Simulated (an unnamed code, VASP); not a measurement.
Two plane-wave programs on CdI2

```
CELL_PARAMETERS angstrom
4.24400 0.00000 0.00000
-2.12200 3.67541 0.00000
0.00000 0.00000 6.85900
ATOMIC_POSITIONS crystal
Cd 0.00000 0.00000 0.00000
I 0.33333 0.66667 0.26378
I 0.66667 0.33333 0.75080
```

Alike in both runs: task single point; functional PBE; k mesh 6 × 6 × 4; occupations fermi-dirac, width 0.02 eV; no spin polarisation.

|  | VASP | unnamed code |
| --- | --- | --- |
| version | VASP 6.6.1 | unnamed code |
| potentials or method | VASP PAW PBE potentials, release 64 (Cd, I) | plane waves, PAW |
| plane-wave cutoff (eV) | 500 | 420 |
| valence electrons in the cell | 26 | 54 |

|  | VASP | unnamed code | unnamed code less VASP |
| --- | --- | --- | --- |
| rms of the force components (eV/Å) | 0.116 | 0.121 | +0.0045 |

Atom by atom the forces differ by 0.010 eV/Å (rms over components). With one functional, cell and mesh, what is left measures potentials, basis and numerics. VASP's potentials hold 26 valence electrons a cell and the unnamed code's 54, so a difference there can come from the potentials and not from the codes.

Neither program's run includes spin-orbit coupling.

Cost of the runs:

|  | VASP | unnamed code |
| --- | --- | --- |
| wall time | not given | 4.3 s |
| run on | 1 core | 1 thread |
| processor | Intel Xeon 8259CL | Intel Xeon at 2.3 GHz |
| launch command | `mpirun -np 1 vasp_std > vasp.out` | not recorded |

Each run was timed once on a shared host, so it is rough. A time includes anything else that the run computed. The unnamed code was a development build. These times show the scale of the cost.
